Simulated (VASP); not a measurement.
# Al5Ru3 (Pmmm) in VASP: single point with r2SCAN

Aim: the single point of Al5Ru3 with r2SCAN.

All numbers are computed with VASP 6.6.1; they aren't measurements. Logs are shortened: lines on timing, memory, paths and dates and some standing lists are left out, and cuts for length are marked.

## Step 1: The cell of the first run

It takes space group Pmmm (No. 47, orthorhombic). The conventional cell has a = 3.111 Å, b = 4.170 Å, c = 8.402 Å, α = 90.00°, β = 90.00°, γ = 90.00°. Ru (site symmetry mm2) has 10 Al at 2.51 to 2.87 Å and 4 Ru at 3.05 to 3.11 Å within 3.3 Å. Within 3.3 Å of Ru (site symmetry mmm) lie 8 Al at 2.50 to 2.60 Å and 6 Ru at 3.05 to 3.11 Å. Within 3.4 Å of Al (site symmetry mmm) lie 8 Ru at 2.60 to 2.72 Å and 6 Al at 2.86 to 3.11 Å. Al (site symmetry mmm) has 4 Ru at 2.51 Å and 10 Al at 2.60 to 3.11 Å within 3.3 Å. Within 3.4 Å of Al (site symmetry mmm) lie 10 Al at 2.60 to 3.11 Å and 4 Ru at 2.87 Å. Within 3.3 Å of Al (site symmetry mm2) lie 6 Ru at 2.50 to 2.61 Å and 8 Al at 2.73 to 3.11 Å.

## Step 2: Single point, r2SCAN

POSCAR reads:

```
Al5Ru3
1.0
    4.1702445531      0.0000000000      0.0000000000
    0.0000000000      3.1106675861      0.0000000000
    0.0000000000      0.0000000000      8.4022256860
Ru Al
3 5
Direct
    0.0000000000      0.5000000000      0.2648835295
    0.0000000000      0.5000000000      0.7351164705
    0.5000000000      0.5000000000      0.0000000000
    0.0000000000      0.0000000000      0.0000000000
    0.0000000000      0.0000000000      0.5000000000
    0.5000000000      0.5000000000      0.5000000000
    0.5000000000      0.0000000000      0.2336443441
    0.5000000000      0.0000000000      0.7663556559
```

INCAR.step1 reads:

```
PREC     = Accurate       # precision mode
ENCUT    = 520            # plane-wave cutoff, eV
ISMEAR   = 0              # smearing method
SIGMA    = 0.1            # smearing width, eV
LREAL    = F              # projectors in reciprocal space
LASPH    = T              # aspherical terms in the spheres
NELM     = 80             # most SCF steps
NBANDS   = 38             # bands
GGA      = PE             # functional
ALGO     = Normal         # electronic algorithm
EDIFF    = 1E-4           # SCF threshold, eV
LWAVE    = T              # write WAVECAR
LCHARG   = F              # write CHGCAR
```

INCAR.step2 reads:

```
PREC     = Accurate       # precision mode
ENCUT    = 520            # plane-wave cutoff, eV
EDIFF    = 1E-6           # SCF threshold, eV
ISMEAR   = 0              # smearing method
SIGMA    = 0.1            # smearing width, eV
LREAL    = F              # projectors in reciprocal space
LASPH    = T              # aspherical terms in the spheres
NELM     = 80             # most SCF steps
ALGO     = Normal         # electronic algorithm
ISIF     = 2              # what is computed and relaxed
LWAVE    = F              # write WAVECAR
LCHARG   = T              # write CHGCAR
METAGGA  = R2SCAN         # meta-GGA
LMIXTAU  = T            
LELF     = T              # ELF
LVHAR    = T            
NBANDS   = 38             # bands
ISTART   = 1
```

KPOINTS reads:

```
Automatic mesh
0
Gamma
  8 12 4
```

Potentials or basis: VASP PAW PBE potentials, release 64 (Ru_pv, Al).

Run with:

```bash
$ cat potpaw_PBE.64/Ru_pv/POTCAR potpaw_PBE.64/Al/POTCAR > POTCAR
$ cp INCAR.step1 INCAR
$ mpirun -np 1 vasp_std > vasp.out
$ cp INCAR.step2 INCAR
$ mpirun -np 1 vasp_std > vasp.out
```

OUTCAR:

```text
PREC = Accurate
   ENCUT = 520
   EDIFF = 1E-6
   ISMEAR = 0
   LREAL = F
   LASPH = T
   NELM = 80
   ISIF = 2
   METAGGA = R2SCAN
   ISTART = 1

 ion  position               nearest neighbor table
   1  0.000  0.500  0.265-   5 2.51   5 2.51   7 2.61   7 2.61   7 2.61   7 2.61   4 2.72   4 2.72
                             6 2.87   6 2.87   3 3.05   3 3.05
   2  0.000  0.500  0.735-   5 2.51   5 2.51   8 2.61   8 2.61   8 2.61   8 2.61   4 2.72   4 2.72
                             6 2.87   6 2.87   3 3.05   3 3.05
   3  0.500  0.500  0.000-   7 2.50   8 2.50   7 2.50   8 2.50   4 2.60   4 2.60   4 2.60   4 2.60
                             1 3.05   2 3.05   1 3.05   2 3.05
   4  0.000  0.000  0.000-   3 2.60   3 2.60   3 2.60   3 2.60   2 2.72   2 2.72   1 2.72   1 2.72
                             8 2.86   7 2.86   8 2.86   7 2.86
   5  0.000  0.000  0.500-   1 2.51   2 2.51   1 2.51   2 2.51   6 2.60   6 2.60   6 2.60   6 2.60
                             8 3.06   7 3.06   8 3.06   7 3.06
   6  0.500  0.500  0.500-   5 2.60   5 2.60   5 2.60   5 2.60   7 2.73   8 2.73   8 2.73   7 2.73
                             1 2.87   2 2.87   1 2.87   2 2.87
   7  0.500  0.000  0.234-   3 2.50   3 2.50   1 2.61   1 2.61   1 2.61   1 2.61   6 2.73   6 2.73
                             4 2.86   4 2.86   5 3.06   5 3.06
   8  0.500  0.000  0.766-   3 2.50   3 2.50   2 2.61   2 2.61   2 2.61   2 2.61   6 2.73   6 2.73
                             4 2.86   4 2.86   5 3.06   5 3.06

  LATTYP: Found a simple orthorhombic cell.
 ALAT       =     3.1106675861
 B/A-ratio  =     1.3406268711
 C/A-ratio  =     2.7011004723

  Lattice vectors:

 A1 = (   0.0000000000,  -3.1106675861,   0.0000000000)
 A2 = (   4.1702445531,   0.0000000000,   0.0000000000)
 A3 = (   0.0000000000,   0.0000000000,   8.4022256860)

Analysis of symmetry for initial positions (statically):
=====================================================================
 Subroutine PRICEL returns:
 Original cell was already a primitive cell.

 Routine SETGRP: Setting up the symmetry group for a
 simple orthorhombic supercell.

 Subroutine GETGRP returns: Found  8 space group operations
 (whereof  8 operations were pure point group operations)
 out of a pool of  8 trial point group operations.

The static configuration has the point symmetry D_2h.

Analysis of symmetry for dynamics (positions and initial velocities):
=====================================================================
 Subroutine PRICEL returns:
 Original cell was already a primitive cell.

 Routine SETGRP: Setting up the symmetry group for a
 simple orthorhombic supercell.

 Subroutine GETGRP returns: Found  8 space group operations
 (whereof  8 operations were pure point group operations)
[... 125 lines left out ...]
   NELECT =      57.0000    total number of electrons
   NUPDOWN=      -1.0000    fix difference up-down
   EMIN   =  10.00;   EMAX   =-10.00  energy-range for DOS
   EFERMI =   0.00;   METHOD = LEGACY
   ISMEAR =     0;   SIGMA  =   0.10  broadening in eV -4-tet -1-fermi 0-gaus
   EFERMI_NEDOS =   21; number of points for ismear=-14 and -15
   IALGO  =     38    algorithm
   IMIX   =      4    mixing-type and parameters
     AMIX     =   0.40;   BMIX     =  1.00
     AMIX_MAG =   1.60;   BMIX_MAG =  1.00
  volume/ion in A,a.u.               =      13.62        91.94
  Fermi-wavevector in a.u.,A,eV,Ry     =   1.318955  2.492463 23.669268  1.739642
  Thomas-Fermi vector in A             =   2.448888
   LORBIT       =      0    0 simple, 1 ext, 2 COOP (PROOUT), +10 PAW based schemes
   METAGGA = R2SCAN    functional components
   LHFCALC =     F    Hartree Fock is set to
   AEXX    =    0.0000 exact exchange contribution
   IVDW    =     0    specifies the selected vdW correction
   LEPSILON=     F    determine dielectric tensor
   LRPA    =     F    only Hartree local field effects (RPA)
 non-spin polarized calculation
 Gauss-broadening in eV      SIGMA  =   0.10
  energy-cutoff  :      520.00
  volume of cell :      109.00
 maximum number of plane-waves:      2960
 NGX is ok and might be reduce to    32
   NGX = 15   NGY = 11   NGZ = 31

 number of electron      56.9999981 magnetization

 Free energy of the ion-electron system (eV)
  ---------------------------------------------------
  ext. energy  EPLUGINS =         0.00000000
  ---------------------------------------------------
  free energy    TOTEN  =      -115.09859853 eV

  energy without entropy =     -115.08765104  energy(sigma->0) =     -115.09312478

 E-fermi :  10.5652     XC(G=0): -13.0369

 val. band max:       10.5576466691   @ k =   0.3750   0.1667   0.0000
 cond. band min:      10.5653324313   @ k =   0.2500   0.4167   0.0000
 fundamental gap:      0.0076857621
 Fermi energy:        10.5651859836

 k-point     1 :       0.0000    0.0000    0.0000
  band No.  band energies     occupation
      1     -33.0064      2.00000
      2     -32.9920      2.00000
      3     -32.9899      2.00000
      4     -32.9778      2.00000
      5     -32.9275      2.00000
      6     -32.9264      2.00000
[... 973 lines left out ...]
     37      15.7600      0.00000
     38      16.2577      0.00000

 [... further k-points ...]

------------------------ aborting loop because EDIFF is reached ----------------------------------------

  FORCE on cell =-STRESS in cart. coord.  units (eV):
  Direction    XX          YY          ZZ          XY          YZ          ZX
  --------------------------------------------------------------------------------------
  -------------------------------------------------------------------------------------
  Total       -0.0388716     -0.0239725      0.0150321      0.0000000      0.0000000      0.0000000
  in kB       -0.5713913     -0.3523819      0.2209642      0.0000000      0.0000000      0.0000000
  external PRESSURE =      -0.2342697 kB  Pullay stress =       0.0000000 kB

 VOLUME and BASIS-vectors are now :
 -----------------------------------------------------------------------------
  energy-cutoff  :      520.00
  volume of cell :      109.00
      direct lattice vectors                 reciprocal lattice vectors
     4.170244553  0.000000000  0.000000000     0.239794091  0.000000000  0.000000000
     0.000000000  3.110667586  0.000000000     0.000000000  0.321474401  0.000000000
     0.000000000  0.000000000  8.402225686     0.000000000  0.000000000  0.119016084

 POSITION                                       TOTAL-FORCE (eV/Angst)
 -----------------------------------------------------------------------------------
      0.00000      1.55533      2.22561         0.000000     -0.000000     -0.004463
      0.00000      1.55533      6.17661         0.000000      0.000000      0.004463
      2.08512      1.55533      0.00000         0.000000      0.000000      0.000000
      0.00000      0.00000      0.00000         0.000000      0.000000      0.000000
      0.00000      0.00000      4.20111         0.000000      0.000000      0.000000
      2.08512      1.55533      4.20111         0.000000      0.000000      0.000000
      2.08512      0.00000      1.96313         0.000000      0.000000      0.017556
      2.08512      0.00000      6.43909         0.000000      0.000000     -0.017556
 -----------------------------------------------------------------------------------
    total drift:                                0.000000     -0.000000     -0.000000

  FREE ENERGIE OF THE ION-ELECTRON SYSTEM (eV)
  ---------------------------------------------------
  free  energy   TOTEN  =      -115.0985985301 eV

  energy  without entropy=     -115.0876510373  energy(sigma->0) =     -115.09312478
```

OSZICAR.step1:

```text
N       E                     dE             d eps       ncg     rms          rms(c)
DAV:   1     0.485334378448E+03    0.48533E+03   -0.30312E+04  8780   0.142E+03
DAV:   2    -0.316503401973E+02   -0.51698E+03   -0.49807E+03  8576   0.396E+02
DAV:   3    -0.523597816731E+02   -0.20709E+02   -0.20205E+02  9726   0.745E+01
DAV:   4    -0.527089147973E+02   -0.34913E+00   -0.34841E+00  9290   0.920E+00
DAV:   5    -0.527160122024E+02   -0.70974E-02   -0.70968E-02 10470   0.136E+00    0.210E+01
DAV:   6    -0.514635006136E+02    0.12525E+01   -0.13039E+01  8876   0.223E+01    0.549E+00
DAV:   7    -0.510423200681E+02    0.42118E+00   -0.41874E+00  8768   0.131E+01    0.556E+00
DAV:   8    -0.509209585320E+02    0.12136E+00   -0.11420E+00  9504   0.789E+00    0.294E+00
DAV:   9    -0.508350040684E+02    0.85954E-01   -0.39035E-01  9196   0.376E+00    0.752E-01
DAV:  10    -0.508321765967E+02    0.28275E-02   -0.16909E-02  8900   0.825E-01    0.335E-01
DAV:  11    -0.508316942532E+02    0.48234E-03   -0.24277E-03  9126   0.277E-01    0.145E-01
DAV:  12    -0.508316463300E+02    0.47923E-04   -0.21403E-04  7016   0.103E-01
   1 F= -.50831646E+02 E0= -.50826111E+02  d E =-.110714E-01
```

Wall time 31 min (1 thread of Intel Xeon 8259CL, shared host); peak memory 0.46 GiB.

Results:

| Property | Result |
| --- | --- |
| Free energy | -115.0986 eV |
| Pressure | 0.0 GPa |
| Largest force | 0.018 eV/Å |
| Band gap on the k mesh | zero (an odd number of electrons rules out a gap without spin polarisation) |

Forces in eV/Å, atoms in the order of the input:
```
Ru   0.000  0.000 -0.004
Ru   0.000  0.000  0.004
Ru   0.000  0.000  0.000
Al   0.000  0.000  0.000
Al   0.000  0.000  0.000
Al   0.000  0.000  0.000
Al   0.000  0.000  0.018
Al   0.000  0.000 -0.018
```

Caveat: the PAW data sets were made with another functional, which shifts forces and pressure a little.
